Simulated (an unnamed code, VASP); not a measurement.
**Two plane-wave programs on TiSn**

```
Ti Sn
1.0
     0.00000    2.80055    2.80055
     2.80055    0.00000    2.80055
     2.80055    2.80055    0.00000
Ti Sn
1 1
Direct
  0.00892 0.99277 0.99400
  0.50319 0.49736 0.50214
```

Change from the starting cell: atoms moved at random, drawn with an rms of 0.05 Å.

Alike in both runs: task single point; functional PBE; k mesh 8 × 8 × 8; occupations fermi-dirac, width 0.05 eV; no spin polarisation.

```csv
,VASP,unnamed code
version,VASP 6.6.1,unnamed code
potentials or method,"VASP PAW PBE potentials, release 64 (Ti_sv, Sn_d)",unnamed-code PAW
plane-wave cutoff (eV),520,420
valence electrons in the cell,26,26
```

```tsv
	VASP	unnamed code	unnamed code less VASP
gap on the k mesh at the Fermi level (eV)	none	none	-
pressure (GPa)	0.0	0.0	+0.03
traceless stress, the component that is largest in VASP (GPa)	0.09	0.09	-0.001
rms of the force components (eV/Å)	0.153	0.153	-0.0004
```

Atom by atom the forces differ by 0.000 eV/Å (rms over components). A gap of «none» marks a metal or a gap that the smearing closes. With one functional, cell and mesh, what is left measures potentials, basis and numerics.

Cost of the runs:

|  | VASP | unnamed code |
| --- | --- | --- |
| wall time | not given | 8.8 s |
| run on | 1 core | 2 threads |
| processor | Intel Xeon Platinum 8259CL (Skylake/Cascade Lake) | Arm Neoverse V1 |
| launch command | `mpirun -np 1 vasp_std > vasp.out` | `dft run input.yaml --threads 2 --pin off --max-ram 5632MiB --backend cpu --events-out ev --progress --plain --runs-dir out` |

Each run was timed once on a host shared with other jobs, which can slow it. A time includes anything else that the run computed. The unnamed code was a development build. These times show the scale of the cost.
